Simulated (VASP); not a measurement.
# Mg3Sb2 (P-3m1) in VASP: single point with PBEsol

Aim: the single point of Mg3Sb2 with PBEsol.

Program: VASP 6.6.1. These are calculated values, not measurements. Logs are shortened: lines on timing, memory, paths and dates and some standing lists are left out, and cuts for length are marked.

### 1 The cell of the first run

The structure is trigonal, space group P-3m1 (No. 164). Conventional cell: a = 4.582 Å, b = 4.582 Å, c = 7.244 Å, α = 90.00°, β = 90.00°, γ = 120.00°. Sb (site symmetry 3m) has 7 Mg at 2.82 to 3.15 Å within 3.7 Å. Mg (site symmetry -3m) has 6 Sb at 3.15 Å and 6 Mg at 3.77 Å within 4.1 Å. Mg (site symmetry 3m) has 4 Sb at 2.82 to 2.86 Å and 6 Mg at 3.25 to 3.77 Å within 3.8 Å.

### 2 Single point, PBEsol

INCAR

```
PREC = Accurate
ENCUT = 600
EDIFF = 1E-6
ISMEAR = -1
SIGMA = 0.05
LREAL = False
LASPH = True
NELM = 120
ALGO = Normal
ISIF = 2
LWAVE = False
LCHARG = False
GGA = PS
NBANDS = 16
GGA_COMPAT = False
```

KPOINTS

```
Automatic mesh
0
Gamma
  7 7 4
```

POSCAR

```
Mg3Sb2
1.0
    4.5820000000      0.0000000000      0.0000000000
   -2.2910000000      3.9681284001      0.0000000000
    0.0000000000      0.0000000000      7.2440000000
Sb Mg
2 3
Direct
    0.6666666667      0.3333333333      0.7650000000
    0.3333333333      0.6666666667      0.2350000000
    0.0000000000      0.0000000000      0.0000000000
    0.6666666667      0.3333333333      0.3700000000
    0.3333333333      0.6666666667      0.6300000000
```

Potentials or basis: VASP PAW PBE potentials, release 64 (Sb, Mg).

Launch:

```bash
$ cat potpaw_PBE.64/Sb/POTCAR potpaw_PBE.64/Mg/POTCAR > POTCAR
$ mpirun -np 1 vasp_std > vasp.out
```

OUTCAR:

```text
PREC = Accurate
   ENCUT = 600
   EDIFF = 1E-6
   ISMEAR = -1
   LREAL = False
   LASPH = True
   NELM = 120
   ISIF = 2
   GGA = PS

 ion  position               nearest neighbor table
   1  0.667  0.333  0.765-   5 2.82   5 2.82   5 2.82   4 2.86   3 3.15   3 3.15   3 3.15
   2  0.333  0.667  0.235-   4 2.82   4 2.82   4 2.82   5 2.86   3 3.15   3 3.15   3 3.15
   3  0.000  0.000  0.000-   1 3.15   2 3.15   2 3.15   1 3.15   1 3.15   2 3.15
   4  0.667  0.333  0.370-   2 2.82   2 2.82   2 2.82   1 2.86   5 3.25   5 3.25   5 3.25
   5  0.333  0.667  0.630-   1 2.82   1 2.82   1 2.82   2 2.86   4 3.25   4 3.25   4 3.25

  LATTYP: Found a hexagonal cell.
 ALAT       =     4.5820000000
 C/A-ratio  =     1.5809690092

  Lattice vectors:

 A1 = (   4.5820000000,   0.0000000000,   0.0000000000)
 A2 = (  -2.2910000000,   3.9681284001,   0.0000000000)
 A3 = (   0.0000000000,   0.0000000000,   7.2440000000)

Analysis of symmetry for initial positions (statically):
=====================================================================
 Subroutine PRICEL returns:
 Original cell was already a primitive cell.

 Routine SETGRP: Setting up the symmetry group for a
 hexagonal supercell.

 Subroutine GETGRP returns: Found 12 space group operations
 (whereof 12 operations were pure point group operations)
 out of a pool of 24 trial point group operations.

The static configuration has the point symmetry D_3d.

Analysis of symmetry for dynamics (positions and initial velocities):
=====================================================================
 Subroutine PRICEL returns:
 Original cell was already a primitive cell.

 Routine SETGRP: Setting up the symmetry group for a
 hexagonal supercell.

 Subroutine GETGRP returns: Found 12 space group operations
 (whereof 12 operations were pure point group operations)
 out of a pool of 24 trial point group operations.

The dynamic configuration has the point symmetry D_3d.

 Subroutine INISYM returns: Found 12 space group operations
 (whereof 12 operations are pure point group operations),
 and found     1 'primitive' translations

----------------------------------------------------------------------------------------

                                     Primitive cell

  volume of cell :     131.7101

  direct lattice vectors                    reciprocal lattice vectors
     4.582000000  0.000000000  0.000000000     0.218245308  0.126003987  0.000000000
    -2.291000000  3.968128400  0.000000000     0.000000000  0.252007974  0.000000000
[... 97 lines left out ...]
   ISIF   =      2    stress and relaxation
   ISYM   =      2    0-nonsym 1-usesym 2-fastsym
   POTIM  = 0.5000    time-step for ionic-motion
   TEBEG  =    0.0;   TEEND  =   0.0 temperature during run
   PSTRESS=    0.0 pullay stress
   NELECT =      16.0000    total number of electrons
   NUPDOWN=      -1.0000    fix difference up-down
   EMIN   =  10.00;   EMAX   =-10.00  energy-range for DOS
   EFERMI =   0.00;   METHOD = LEGACY
   ISMEAR =    -1;   SIGMA  =   0.05  broadening in eV -4-tet -1-fermi 0-gaus
   EFERMI_NEDOS =   21; number of points for ismear=-14 and -15
   IALGO  =     38    algorithm
   IMIX   =      4    mixing-type and parameters
     AMIX     =   0.40;   BMIX     =  1.00
     AMIX_MAG =   1.60;   BMIX_MAG =  1.00
  volume/ion in A,a.u.               =      26.34       177.76
  Fermi-wavevector in a.u.,A,eV,Ry     =   0.810790  1.532171  8.944205  0.657381
  Thomas-Fermi vector in A             =   1.920030
   LORBIT       =      0    0 simple, 1 ext, 2 COOP (PROOUT), +10 PAW based schemes
   GGA     = PS    functional components
   LHFCALC =     F    Hartree Fock is set to
   AEXX    =    0.0000 exact exchange contribution
   IVDW    =     0    specifies the selected vdW correction
   LEPSILON=     F    determine dielectric tensor
   LRPA    =     F    only Hartree local field effects (RPA)
 non-spin polarized calculation
  energy-cutoff  :      600.00
  volume of cell :      131.71
 maximum number of plane-waves:      4408
 NGX is ok and might be reduce to    40
   NGX = 19   NGY = 19   NGZ = 29

 number of electron      16.0000000 magnetization

 Free energy of the ion-electron system (eV)
  ---------------------------------------------------
  ext. energy  EPLUGINS =         0.00000000
  ---------------------------------------------------
  free energy    TOTEN  =       -16.11366225 eV

  energy without entropy =      -16.11317815  energy(sigma->0) =      -16.11342020

 E-fermi :   4.3706     XC(G=0):  -8.8621

 val. band max:        4.2459348660   @ k =   0.0000   0.0000   0.0000
 cond. band min:       4.5915757325   @ k =   0.0000   0.4286   0.2500
 fundamental gap:      0.3456408665
 Fermi energy:         4.3706316891

 k-point     1 :       0.0000    0.0000    0.0000
  band No.  band energies     occupation
      1      -5.9782      2.00000
      2      -4.7650      2.00000
      3      -0.5974      2.00000
      4       3.2128      2.00000
      5       3.2128      2.00000
      6       3.9314      1.99969
[... 433 lines left out ...]
      3      -0.4188      2.00000
      4      -0.1679      2.00000
      5       2.5451      2.00000
      6       2.5980      2.00000
[... 8 lines left out ...]
     15      10.0669      0.00000
     16      10.2457      0.00000

 [... further k-points ...]

------------------------ aborting loop because EDIFF is reached ----------------------------------------

  FORCE on cell =-STRESS in cart. coord.  units (eV):
  Direction    XX          YY          ZZ          XY          YZ          ZX
  --------------------------------------------------------------------------------------
  -------------------------------------------------------------------------------------
  Total       -0.4927832     -0.4927832      0.0588307     -0.0000000      0.0000000     -0.0000000
  in kB       -5.9944204     -5.9944204      0.7156409     -0.0000000      0.0000000     -0.0000000
  external PRESSURE =      -3.7577333 kB  Pullay stress =       0.0000000 kB

 VOLUME and BASIS-vectors are now :
 -----------------------------------------------------------------------------
  energy-cutoff  :      600.00
  volume of cell :      131.71
      direct lattice vectors                 reciprocal lattice vectors
     4.582000000  0.000000000  0.000000000     0.218245308  0.126003987  0.000000000
    -2.291000000  3.968128400  0.000000000     0.000000000  0.252007974  0.000000000
     0.000000000  0.000000000  7.244000000     0.000000000  0.000000000  0.138045279

 POSITION                                       TOTAL-FORCE (eV/Angst)
 -----------------------------------------------------------------------------------
      2.29100      1.32271      5.54166         0.000000      0.000000      0.475816
     -0.00000      2.64542      1.70234        -0.000000     -0.000000     -0.475816
      0.00000      0.00000      0.00000         0.000000      0.000000      0.000000
      2.29100      1.32271      2.68028         0.000000     -0.000000     -0.163023
     -0.00000      2.64542      4.56372         0.000000      0.000000      0.163023
 -----------------------------------------------------------------------------------
    total drift:                                0.000000     -0.000000     -0.000000

  FREE ENERGIE OF THE ION-ELECTRON SYSTEM (eV)
  ---------------------------------------------------
  free  energy   TOTEN  =       -16.1136622504 eV

  energy  without entropy=      -16.1131781524  energy(sigma->0) =      -16.11342020
```

stdout:

```text
POSCAR found type information on POSCAR SbMg
 POSCAR found :  2 types and       5 ions
 scaLAPACK will be used
 -----------------------------------------------------------------------------
|                                                                             |
|                                                                             |
|     You enforced a specific xc type in the INCAR file but a different       |
|     I HOPE YOU KNOW WHAT YOU ARE DOING!                                     |
|                                                                             |
 -----------------------------------------------------------------------------

 LDA part: xc-table for (Slater+PW92), standard interpolation
 POSCAR, INCAR and KPOINTS ok, starting setup
 FFT: planning ... GRIDC
 FFT: planning ... GRID_SOFT
 FFT: planning ... GRID
 WAVECAR not read
 entering main loop
```

Run time: 46 s. Hardware: 1 thread of Intel Xeon 6975P-C (Granite Rapids), shared host; peak memory 0.31 GiB.

Results:

```
Free energy            : -16.1137 eV
Pressure               : -0.4 GPa
Largest force          : 0.476 eV/Å
Band gap on the k mesh : 0.35 eV (least direct gap 1.12 eV)
```

Forces on the atoms (eV/Å):
```
Sb   0.000  0.000  0.476
Sb   0.000  0.000 -0.476
Mg   0.000  0.000  0.000
Mg   0.000  0.000 -0.163
Mg   0.000  0.000  0.163
```

Caveat: semilocal functionals underestimate gaps, and a narrow one can read as zero; the PAW data sets were made with another functional, which shifts forces and pressure a little; spin-orbit coupling is left out, which moves the levels of the heavy elements.
